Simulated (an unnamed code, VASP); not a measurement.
One calculation of HfN, two programs

File INCAR:

```
SYSTEM = HfN
PREC = Accurate ; ENCUT = 520
EDIFF = 1E-6 ; ISMEAR = 0
SIGMA = 0.15 ; LREAL = .FALSE.
LASPH = .TRUE. ; NELM = 80
ALGO = Normal ; ISIF = 2
LWAVE = .FALSE. ; LCHARG = .TRUE.
GGA = PS ; LELF = .TRUE.
LVHAR = .TRUE. ; NBANDS = 14
```

File KPOINTS:

```
Automatic mesh
0
G
  22 22 22
  0 0 0
```

POSCAR

```
HfN
1.0
    0.0000000000      2.2676565759      2.2676565759
    2.2507757577      0.0168808182      2.2507757577
    2.2507757577      2.2507757577      0.0168808182
Hf N
1 1
Direct
    0.0000000000      0.0000000000      0.0000000000
    0.5000000000      0.5000000000      0.5000000000
```

Input for the unnamed code:

```yaml
crystal:
  lattice:
    - [0.0, 2.2676565759, 2.2676565759]
    - [2.2507757577, 0.0168808182, 2.2507757577]
    - [2.2507757577, 2.2507757577, 0.0168808182]
  atoms:
    - { symbol: Hf, position: [0.0, 0.0, 0.0] }
    - { symbol: "N", position: [0.5, 0.5, 0.5] }
basis:
  ecutwfc: 420
kpoints:
  mp_grid: { grid: [22, 22, 22] }
hamiltonian:
  xc: pbesol
scf:
  occupations: { method: gaussian, width: 0.15 }
output:
  forces: true
  stress: true
  eigenvalues: true
```

Change from the starting cell: strain +0.0150 x Voigt [0, 0, 0, 1, 0, 0], atoms carried along.

Alike in both runs: task single point; functional PBEsol; k mesh 22 × 22 × 22; occupations gaussian, width 0.15 eV; no spin polarisation.

|  | VASP | unnamed code |
| --- | --- | --- |
| version | VASP 6.6.1 | unnamed code |
| potentials or method | VASP PAW PBE potentials, release 64 (Hf_pv, N) | scalar-relativistic, plane waves, PAW |
| plane-wave cutoff (eV) | 520 | 420 |
| valence electrons in the cell | 15 | 31 |

```csv
,VASP,unnamed code,unnamed code less VASP
gap on the k mesh at the Fermi level (eV),none,none,-
pressure (GPa),-2.2,0.0,+2.18
"traceless stress, the component that is largest in VASP (GPa)",-1.90,-1.88,+0.022
```

VASP's potentials were made for PBE, not for PBEsol. A gap of «none» marks a metal or a gap that the smearing closes. VASP's potentials hold 15 valence electrons a cell and the unnamed code's 31, so a difference there can come from the potentials and not from the codes.

Neither program's run includes spin-orbit coupling.

How long it took:

|  | unnamed code | VASP |
| --- | --- | --- |
| wall time | 91 s | not given |
| run on | 1 thread | 1 core |
| processor | Intel Xeon at 2.5 GHz (Skylake/Cascade Lake) | Intel Xeon Platinum 8488C (Sapphire Rapids) |
| launch command | `dft run input.yaml --threads 1 --pin off --max-ram 2560MiB --backend cpu --events-out ev --progress --plain --runs-dir out` | `mpirun -np 1 vasp_std > vasp.out` |

Each run was timed once on a shared host, so it is rough. A time includes anything else that the run computed. The unnamed code was a development build. These times show the scale of the cost.
